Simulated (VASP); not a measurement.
# Si4W: single point with PBE

The system is Si4W.

```xyz
5
Lattice="-2.3203 2.9289 3.0574 2.3203 -2.9289 3.0574 2.3203 2.9289 -3.0574" Properties=species:S:1:pos:R:3 pbc="T T T"
Si    0.0000    1.7532    1.8942
Si    0.0000    4.1047    1.8942
Si    2.3203   -1.1757    1.1632
Si    2.3203    1.1757    1.1632
W     0.0000    0.0000    0.0000
```

The cell was generated, and may not be a known phase.

```yaml
Program: VASP 6.6.1
Task: single point
Functional: PBE
Potentials_or_basis: VASP PAW PBE potentials, release 64 (Si, W_sv)
Cutoff: 500 eV
k_mesh: 5 × 5 × 5
Occupations: gaussian, width 0.2 eV
Spin: no spin polarisation
Dipole_correction: no
Further_INCAR_settings: ALGO = Normal; EDIFF = 1e-06; NBANDS = 23
```

The pressure is 0.2 GPa. The largest force is 0.011 eV/Å and the band gap on the k mesh is zero (bands 15 and 16 overlap by 1.79 eV).

Forces on the atoms (eV/Å):
```
Si   0.000 -0.007 -0.009
Si   0.000  0.007 -0.009
Si   0.000 -0.007  0.009
Si   0.000  0.007  0.009
W    0.000  0.000  0.000
```

Stress tensor (GPa, compression positive):
```
0.05 0.00 0.00
0.00 0.49 0.00
0.00 0.00 0.03
```

Levels at points of the mesh, in eV from the Fermi level:
```tsv
k point	band 11	band 12	band 13	band 14	band 15	band 16	band 17	band 18	band 19	band 20
(0.00, 0.00, 0.00)	-4.78	-1.54	-1.47	-0.91	-0.84	-0.63	1.96	2.38	2.66	2.82
```

It took 31 s on 1 thread of Intel Xeon 8481C, with other jobs on the host, peak memory 0.22 GiB.

Caveat: spin-orbit coupling is left out, which moves the levels of the heavy elements.
